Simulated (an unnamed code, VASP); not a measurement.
**One calculation of Li4Si, two programs**

```
CELL_PARAMETERS angstrom
4.10007 0.00000 0.00000
0.00000 4.10007 0.00000
0.00000 0.00000 4.10007
ATOMIC_POSITIONS crystal
Li 0.00000 0.50000 0.50000
Li 0.50000 0.00000 0.50000
Li 0.50000 0.50000 0.00000
Li 0.00000 0.00000 0.00000
Si 0.50000 0.50000 0.50000
```

Alike in both runs: task relaxation of cell and atoms; functional PBE; k mesh 4 × 4 × 4; occupations gaussian, width 0.1 eV; no spin polarisation.

|  | VASP | unnamed code |
| --- | --- | --- |
| version | VASP 6.6.1 | unnamed code |
| potentials or method | VASP PAW PBE potentials, release 64 (Li_sv, Si), cutoff 600 eV | scalar-relativistic, plane waves, PAW |
| valence electrons in the cell | 16 | 16 |

The unnamed code gave:

```
gap on the k mesh at the Fermi level, each at its own relaxed structure (eV) : 0.16
relaxed volume (Å³/atom)                                                     : 22.42
relaxed cell length with the largest relative difference (Å)                 : 4.821
```

Question: What did VASP give for the same quantities?

Answer: gap on the k mesh at the Fermi level, each at its own relaxed structure (eV): 0.18; relaxed volume (Å³/atom): 21.67; relaxed cell length with the largest relative difference (Å): 4.767.

Noted on VASP's run: the cutoff is short for stress, so the pressure is rough; the volume moved by over 15 %.

Cost of the runs:

|  | VASP | unnamed code |
| --- | --- | --- |
| wall time | not given | 6.9 s |
| run on | 1 core | 1 thread |
| processor | AMD EPYC 7571 | Intel Xeon Platinum 8488C (Sapphire Rapids) |
| launch command | `mpirun -np 1 vasp_std > vasp.out` | `dft run input.yaml --threads 1 --pin off --max-ram 2048MiB --backend cpu --events-out ev --progress --plain --runs-dir out` |

Each run was timed once on a host shared with other jobs, which can slow it. The unnamed code's time covers its whole relaxation, of 6 steps. The unnamed code was a development build. These times show the scale of the cost.
